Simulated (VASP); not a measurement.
Input of a VASP 6.6.1 run:

INCAR

```
SYSTEM = SiC
PREC     = Accurate       ! precision mode
ENCUT    = 600            ! plane-wave cutoff, eV
EDIFF    = 1E-6           ! SCF threshold, eV
ISMEAR   = 0              ! smearing method
SIGMA    = 0.02           ! smearing width, eV
LREAL    = .FALSE.        ! projectors in reciprocal space
LASPH    = .TRUE.         ! aspherical terms in the spheres
NELM     = 120            ! most SCF steps
ALGO     = Normal         ! electronic algorithm
ISIF     = 2              ! what is computed and relaxed
LWAVE    = .FALSE.        ! write WAVECAR
LCHARG   = .TRUE.         ! write CHGCAR
GGA      = PE             ! functional
LELF     = .TRUE.         ! ELF
LVHAR    = .TRUE.       
NBANDS   = 11             ! bands
GGA_COMPAT= .FALSE.
```

File KPOINTS:

```
Automatic mesh
0
G
  10 10 10
  0 0 0
```

File POSCAR:

```
SiC
1.0
    0.0000000000      2.1898586801      2.1898586801
    2.1898586801      0.0000000000      2.1898586801
    2.1898586801      2.1898586801      0.0000000000
Si C
1 1
Direct
    0.0000000000      0.0000000000      0.0000000000
    0.2500000000      0.2500000000      0.2500000000
```

Potentials or basis: VASP PAW PBE potentials, release 64 (Si, C).

The run is started by

```bash
$ cat potpaw_PBE.64/Si/POTCAR potpaw_PBE.64/C/POTCAR > POTCAR
$ mpirun -np 1 vasp_std > vasp.out
```

Problem. What does it give for the pressure?

Solution. -0.2 GPa.

Problem. Estimate the band gap on the k mesh.

Solution. 1.37 eV (least direct gap 4.53 eV).

A k mesh can miss the band edges.

The PBE single point behind this (2 atoms in its input) took 12 s on one MPI rank of Intel Xeon 8481C. The host was shared, so the time is rough.
